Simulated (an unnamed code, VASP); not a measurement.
One calculation of Ca2SiC6, two programs

File INCAR:

```
PREC = Accurate ; ENCUT = 600
EDIFF = 1E-6 ; ISMEAR = 0
SIGMA = 0.1 ; LREAL = F
LASPH = T ; NELM = 100
ALGO = Fast ; ISIF = 3
LWAVE = F ; LCHARG = F
GGA = PE ; IBRION = 2
NSW = 90 ; EDIFFG = -0.04
```

Contents of KPOINTS:

```
Automatic mesh
0
Gamma
  6 6 4
```

The input POSCAR:

```
Ca2SiC6
1.0
    5.6139385400      0.0000000000      0.0000000000
   -2.8069692700      4.8618133900      0.0000000000
    0.0000000000      0.0000000000      5.0804507800
Ca Si C
2 1 6
Direct
    0.3333333300      0.6666666700      0.5000000000
    0.6666666700      0.3333333300      0.5000000000
    0.0000000000      0.0000000000      0.0000000000
    0.5000000000      0.0000000000      0.1788977900
    0.0000000000      0.5000000000      0.1788977900
    0.5000000000      0.5000000000      0.1788977900
    0.0000000000      0.5000000000      0.8211022100
    0.5000000000      0.0000000000      0.8211022100
    0.5000000000      0.5000000000      0.8211022100
```

Input for the unnamed code:

```yaml
crystal:
  lattice:
    - [5.61393854, 0.0, 0.0]
    - [-2.80696927, 4.86181339, 0.0]
    - [0.0, 0.0, 5.08045078]
  atoms:
    - { symbol: Ca, position: [0.33333333, 0.66666667, 0.5] }
    - { symbol: Ca, position: [0.66666667, 0.33333333, 0.5] }
    - { symbol: Si, position: [0.0, 0.0, 0.0] }
    - { symbol: C, position: [0.5, 0.0, 0.17889779] }
    - { symbol: C, position: [0.0, 0.5, 0.17889779] }
    - { symbol: C, position: [0.5, 0.5, 0.17889779] }
    - { symbol: C, position: [0.0, 0.5, 0.82110221] }
    - { symbol: C, position: [0.5, 0.0, 0.82110221] }
    - { symbol: C, position: [0.5, 0.5, 0.82110221] }
basis:
  ecutwfc: 420
kpoints:
  mp_grid: { grid: [6, 6, 4] }
hamiltonian:
  xc: pbe
scf:
  occupations: { method: gaussian, width: 0.1 }
  lower_state_search: "off"
output:
  forces: true
  stress: true
  eigenvalues: true
relax:
  adjacent_minimum: "off"
  f_tol: 0.04
  max_steps: 70
  cell: { stress_tol: 0.4 }
```

Alike in both runs: task relaxation of cell and atoms; functional PBE; k mesh 6 × 6 × 4; occupations gaussian, width 0.1 eV; no spin polarisation.

|  | VASP | unnamed code |
| --- | --- | --- |
| version | VASP 6.6.1 | unnamed code |
| potentials or method | VASP PAW PBE potentials, release 64 (Ca_sv, Si, C), cutoff 600 eV | scalar-relativistic, plane waves, PAW |
| valence electrons in the cell | 48 | 48 |

The unnamed code gave:

```
gap on the k mesh at the Fermi level, each at its own relaxed structure (eV)  : none
relaxed volume (Å³/atom)                                                      : 18.27
relaxed length of the cell vector where the two differ most in proportion (Å) : 6.291
```

What did VASP give for the same quantities?

gap on the k mesh at the Fermi level, each at its own relaxed structure (eV): none; relaxed volume (Å³/atom): 18.50; relaxed length of the cell vector where the two differ most in proportion (Å): 6.327.

A gap of «none» marks a metal or a gap that the smearing closes.

Noted on VASP's run: the volume moved by over 15 %.

Cost of the runs:

|  | unnamed code | VASP |
| --- | --- | --- |
| wall time | 83 s | not given |
| run on | 1 thread | 1 core |
| processor | Arm Neoverse V1 | virtual AMD Turin |
| launch command | `dft run input.yaml --threads 1 --pin off --max-ram 2560MiB --backend cpu --events-out ev --progress --plain --runs-dir out` | `mpirun -np 1 vasp_std > vasp.out` |

Each time is that of a single run on a host shared with other jobs, which can slow it. The unnamed code's time covers its whole relaxation, of 12 steps. The unnamed code was a development build. These times show the scale of the cost.
